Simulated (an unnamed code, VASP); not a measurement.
# Li2H: VASP beside the unnamed code

Contents of INCAR:

```
ALGO = Normal
EDIFF = 1E-7
ENCUT = 520
GGA = PE
ISIF = 2
ISMEAR = 0
LASPH = T
LCHARG = F
LREAL = F
LWAVE = F
NBANDS = 16
NELM = 100
PREC = Accurate
SIGMA = 0.1
```

Contents of KPOINTS:

```
k-points
0
Gamma
  6 4 4
```

POSCAR

```
Li2H
1.0
    2.8356783591      0.0000000000      0.0000000000
    0.0000000000      4.1542273734      0.0000000000
    0.0000000000      0.0000000000      5.9881061380
Li H
4 2
Direct
    0.5000000000      0.0000000000      0.3940519421
    0.0000000000      0.5000000000      0.1473092313
    0.5000000000      0.0000000000      0.8526907687
    0.0000000000      0.5000000000      0.6059480579
    0.5000000000      0.5000000000      0.3906119803
    0.0000000000      0.0000000000      0.6093880197
```

Input for the unnamed code:

```yaml
crystal:
  lattice:
    - [2.8356783591, 0.0, 0.0]
    - [0.0, 4.1542273734, 0.0]
    - [0.0, 0.0, 5.988106138]
  atoms:
    - { symbol: Li, position: [0.5, 0.0, 0.3940519421] }
    - { symbol: Li, position: [0.0, 0.5, 0.1473092313] }
    - { symbol: Li, position: [0.5, 0.0, 0.8526907687] }
    - { symbol: Li, position: [0.0, 0.5, 0.6059480579] }
    - { symbol: H, position: [0.5, 0.5, 0.3906119803] }
    - { symbol: H, position: [0.0, 0.0, 0.6093880197] }
basis:
  ecutwfc: 420
kpoints:
  mp_grid: { grid: [6, 4, 4] }
hamiltonian:
  xc: pbe
scf:
  occupations: { method: gaussian, width: 0.1 }
  lower_state_search: "off"
output:
  forces: true
  stress: true
  eigenvalues: true
```

Change from the starting cell: the structure that the rattled cell fell into.

Alike in both runs: task single point; functional PBE; k mesh 6 × 4 × 4; occupations gaussian, width 0.1 eV; no spin polarisation.

|  | VASP | unnamed code |
| --- | --- | --- |
| version | VASP 6.6.1 | unnamed code |
| potentials or method | VASP PAW PBE potentials, release 64 (Li_sv, H) | scalar-relativistic, plane waves, PAW |
| plane-wave cutoff (eV) | 520 | 420 |
| valence electrons in the cell | 14 | 14 |

```tsv
	VASP	unnamed code	unnamed code less VASP
gap on the k mesh at the Fermi level (eV)	none	none	-
rms of the force components (eV/Å)	0.010	0.010	0.0000
```

Atom by atom the forces differ by 0.001 eV/Å (rms over components). A gap of «none» marks a metal or a gap that the smearing closes.

The k mesh is coarse, so the values compare programs but aren't converged. Noted on VASP's run: the cutoff is under 1.25 times that of the potentials, so the pressure is a little rough.

Time and hardware:

|  | VASP | unnamed code |
| --- | --- | --- |
| wall time | not given | 1.4 s |
| run on | 1 core | 1 thread |
| processor | AMD EPYC 9R45 (Zen 5) | Arm Neoverse V2 |
| launch command | `mpirun -np 1 vasp_std > vasp.out` | `dft run input.yaml --threads 1 --pin off --max-ram 3072MiB --backend cpu --events-out ev --progress --plain --runs-dir out` |

Each run was timed once on a shared host, so it is rough. A time includes anything else that the run computed. The unnamed code was a development build.
